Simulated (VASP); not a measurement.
Crystal: Ti.

```
Ti
1.0
     0.00000    2.08161    2.08161
     2.08161    0.00000    2.08161
     2.08161    2.08161    0.00000
Ti
1
Direct
  0.00000 0.00000 0.00000
```

This isn't the form of Ti at room conditions, which is hcp.

Base run:

```yaml
Program: VASP 6.6.1
Functional: PBEsol
Potentials_or_basis: VASP PAW PBE potentials, release 64 (Ti_sv)
Cutoff: 400 eV
k_mesh: 14 × 14 × 14
Occupations: fermi-dirac, width 0.03 eV
Spin: no spin polarisation
```

Its results: band gap on the k mesh zero (bands 6 and 7 overlap by 1.22 eV); pressure -8.6 GPa.

Question: The run is repeated on the same cell with these changes: cutoff from 400 eV to 500 eV; further incar settings from ALGO = Normal; EDIFF = 1e-08; NBANDS = 12 to ALGO = Normal; EDIFF = 1e-06; NBANDS = 12. What comes out?

Answer: Band gap on the k mesh zero (bands 6 and 7 overlap by 1.22 eV); pressure -8.0 GPa.

Caveats: the cell stands under tension; the PAW data sets were made with another functional, which shifts forces and pressure a little.

Timing: of two timed runs behind this, the shorter took 17 s of wall time and the longer 18 s, on one MPI rank of Intel Xeon Platinum 8259CL (Skylake/Cascade Lake). Of these: PBEsol single point, 17 s. Launch command: `mpirun -np 1 vasp_std > vasp.out`. The hosts were shared with other jobs, which can slow a run.
